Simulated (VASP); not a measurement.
Set up this calculation in VASP 6.6.1, as the native input.

* Task: single point
* Functional: PBE
* Potentials or basis: VASP PAW PBE potentials, release 64 (Cu_sv_GW, O)
* Cutoff: 820 eV
* k mesh: 9 × 9 × 5
* Occupations: fermi-dirac, width 0.05 eV
* Spin: no spin polarisation
* Dipole correction: no
* Further INCAR settings: ALGO = Normal; EDIFF = 1e-06; NBANDS = 33

The structure of CuO lies in POSCAR:

```
CuO
1.0
    2.8985710625      0.0000000000      0.0000000000
    0.0393315255      2.8983481113      0.0000000000
    0.0176112532      0.0173591088      5.2106205905
Cu O
2 2
Direct
    0.0000000000      0.5000000000      0.0000000000
    0.5000000000      0.0000000000      0.5000000000
    0.9984239700      0.0016717800      0.7498871000
    0.0015760300      0.9983282200      0.2501129000
```

The input as run:

INCAR

```
ALGO = Normal
EDIFF = 1E-6
ENCUT = 820
GGA = PE
GGA_COMPAT = False
ISIF = 2
ISMEAR = -1
LASPH = True
LCHARG = False
LREAL = False
LWAVE = False
NBANDS = 33
NELM = 120
PREC = Accurate
SIGMA = 0.05
```

KPOINTS

```
k-points
0
Gamma
  9 9 5
```

Potentials or basis: VASP PAW PBE potentials, release 64 (Cu_sv_GW, O).

Run with:

```sh
$ cat potpaw_PBE.64/Cu_sv_GW/POTCAR potpaw_PBE.64/O/POTCAR > POTCAR
$ mpirun -np 1 vasp_std > vasp.out
```

Results of the run:

```yaml
Pressure: 1.7 GPa
Largest_force: 0.012 eV/Å
Band_gap_on_the_k_mesh: zero (bands 25 and 26 overlap by 0.91 eV)
```

Caveat: semilocal functionals often make such compounds metallic where correlation or magnetic order opens a gap, which also shifts bond lengths.

Wall time 14 min on 1 thread of Intel(R) Xeon(R) Platinum 8259CL CPU @ 2.50GHz (Skylake/Cascade Lake), on a shared host, peak memory 0.62 GiB.
